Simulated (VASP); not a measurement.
A run of VASP 6.6.1 is set up as follows.

Contents of POSCAR:

```
InSe
1.0
    4.0355976621      0.0000000000      0.0000000000
   -2.0177988311      3.4949300948      0.0000000000
    0.0000000000      0.0000000000     16.6223615790
In Se
4 4
Direct
    0.0000000000      0.0000000000      0.5840230059
    0.0000000000      0.0000000000      0.4159769941
    0.3333333333      0.6666666667      0.9159831805
    0.3333333333      0.6666666667      0.0840168195
    0.6666666667      0.3333333333      0.8386571915
    0.6666666667      0.3333333333      0.1613428085
    0.3333333333      0.6666666667      0.6612619172
    0.3333333333      0.6666666667      0.3387380828
```

The input INCAR.step1:

```
ALGO = Normal ; EDIFF = 1E-5
ENCUT = 550 ; GGA = PE
GGA_COMPAT = F ; ISMEAR = 0
LASPH = T ; LCHARG = F
LREAL = F ; LWAVE = T
NBANDS = 48 ; NELM = 120
PREC = Accurate ; SIGMA = 0.01
```

Contents of INCAR.step2:

```
ALGO = Normal ; EDIFF = 1E-6
ENCUT = 550 ; GGA_COMPAT = F
ISIF = 2 ; ISMEAR = 0
ISTART = 1 ; LASPH = T
LCHARG = T ; LELF = T
LMIXTAU = T ; LREAL = F
LVHAR = T ; LWAVE = F
METAGGA = R2SCAN ; NBANDS = 48
NELM = 120 ; PREC = Accurate
SIGMA = 0.01
```

KPOINTS

```
k-points
0
Gamma
  12 12 2
```

Potentials or basis: VASP PAW PBE potentials, release 64 (In_d, Se).

The run is started by

```sh
$ cat potpaw_PBE.64/In_d/POTCAR potpaw_PBE.64/Se/POTCAR > POTCAR
$ cp INCAR.step1 INCAR
$ mpirun -np 1 vasp_std > vasp.out
$ cp INCAR.step2 INCAR
$ mpirun -np 1 vasp_std > vasp.out
```

Q: Predict the band gap on the k mesh.

A: 0.71 eV.

Q: What does it give for the largest force?

A: 0.246 eV/Å.

Stress tensor (GPa, compression positive):
```
0.06 0.00 0.00
0.00 0.06 0.00
0.00 0.00 0.30
```

Caveat: the PAW data sets were made with another functional, which shifts forces and pressure a little; spin-orbit coupling is left out, which moves the levels of the heavy elements. A k mesh can miss the band edges.

Time and hardware: a run of the r2SCAN single point behind this (8 atoms in its input) took 24 min (wall time) on one MPI rank of Intel Xeon 6975P-C (Granite Rapids). The host was shared with other jobs, which can slow a run.
